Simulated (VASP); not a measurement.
# Si2W3: single point with PBE

Crystal: Si2W3.

```xyz
10
Lattice="6.6158 0.0000 0.0000 0.0000 6.6158 0.0000 0.0000 0.0000 3.3435" Properties=species:S:1:pos:R:3 pbc="T T T"
Si    0.8865    4.1944    0.0000
Si    5.7293    2.4214    0.0000
Si    4.1944    5.7293    0.0000
Si    2.4214    0.8865    0.0000
W     3.3079    3.3079    0.0000
W     0.0000    0.0000    0.0000
W     4.3654    1.0575    1.6718
W     2.2504    5.5584    1.6718
W     1.0575    2.2504    1.6718
W     5.5584    4.3654    1.6718
```

```json
{
  "Program": "VASP 6.6.1",
  "Task": "single point",
  "Functional": "PBE",
  "Potentials or basis": "VASP PAW PBE potentials, release 64 (Si, W_sv)",
  "Cutoff": "500 eV",
  "k mesh": "4 × 4 × 6",
  "Occupations": "gaussian, width 0.1 eV",
  "Spin": "no spin polarisation",
  "Dipole correction": "no",
  "Further INCAR settings": "ALGO = Normal; EDIFF = 1e-06; NBANDS = 61"
}
```

The pressure is -1.0 GPa, the largest force is 0.013 eV/Å and the band gap on the k mesh is zero (bands 50 and 51 overlap by 1.63 eV).

Forces on the atoms (eV/Å):
```
Si   0.009  0.009  0.000
Si  -0.009 -0.009  0.000
Si   0.009 -0.009  0.000
Si  -0.009  0.009  0.000
W    0.000  0.000  0.000
W    0.000  0.000  0.000
W   -0.003 -0.003  0.000
W    0.003  0.003  0.000
W   -0.003  0.003  0.000
W    0.003 -0.003  0.000
```

Stress tensor (GPa, compression positive):
```
-0.76  0.00  0.00
 0.00 -0.76  0.00
 0.00  0.00 -1.36
```

Levels at points of the mesh, in eV from the Fermi level:
```
           k point  band 46  band 47  band 48  band 49  band 50  band 51  band 52  band 53  band 54  band 55
(0.00, 0.00, 0.00)    -1.17    -0.87    -0.87    -0.47    -0.04    -0.04     0.10     0.65     0.82     0.82
(0.50, 0.00, 0.00)    -1.50    -0.90    -0.90    -0.77    -0.77    -0.59    -0.59     0.57     0.57     0.95
(0.50, 0.50, 0.00)    -2.24    -1.33    -1.33    -0.10    -0.10    -0.03    -0.03     0.05     0.05     0.29
(0.00, 0.00, 0.50)    -1.96    -1.96    -1.49    -1.41    -1.41     1.45     1.74     1.74     1.75     2.05
(0.50, 0.00, 0.50)    -2.05    -0.39    -0.39     0.12     0.12     0.66     0.66     1.57     1.57     1.92
(0.50, 0.50, 0.50)    -3.00    -0.16    -0.16     1.04     1.04     1.35     1.35     1.40     1.40     1.67
```

It took 2.2 min on 1 thread of Intel Xeon 8481C, with other jobs on the host, peak memory 0.31 GiB.

Caveat: spin-orbit coupling is left out, which moves the levels of the heavy elements.
